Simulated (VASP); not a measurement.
Si (a cell with a defect), 17 atoms in the cell. The cell holds a defect, 17 atoms: a = 7.679 Å, b = 7.679 Å, c = 7.679 Å, α = 60.00°, β = 60.00°, γ = 60.00°. 

* Program: VASP 6.6.1
* Task: single point
* Functional: r2SCAN
* Potentials or basis: VASP PAW PBE potentials, release 64 (Si)
* Cutoff: 520 eV
* k mesh: 2 × 2 × 2
* Occupations: fermi-dirac, width 0.02 eV
* Spin: no spin polarisation
* Dipole correction: no
* Further INCAR settings: LREAL = Auto; ALGO = Normal; EDIFF = 1e-06; NBANDS = 48

Potentials or basis: VASP PAW PBE potentials, release 64 (Si).

The run is started by

```console
$ cat potpaw_PBE.64/Si/POTCAR > POTCAR
$ cp INCAR.step1 INCAR
$ mpirun -np 1 vasp_std > vasp.out
$ cp INCAR.step2 INCAR
$ mpirun -np 1 vasp_std > vasp.out
```

Hardware: 1 thread of Intel(R) Xeon(R) 6975P-C (Granite Rapids), with other jobs on the host.

**Question.** How long does it take, and how much memory?

**Answer.** Run time: 5.2 min on 1 thread of Intel(R) Xeon(R) 6975P-C (Granite Rapids), on a shared host, peak memory 0.54 GiB. Counts: k points 8.
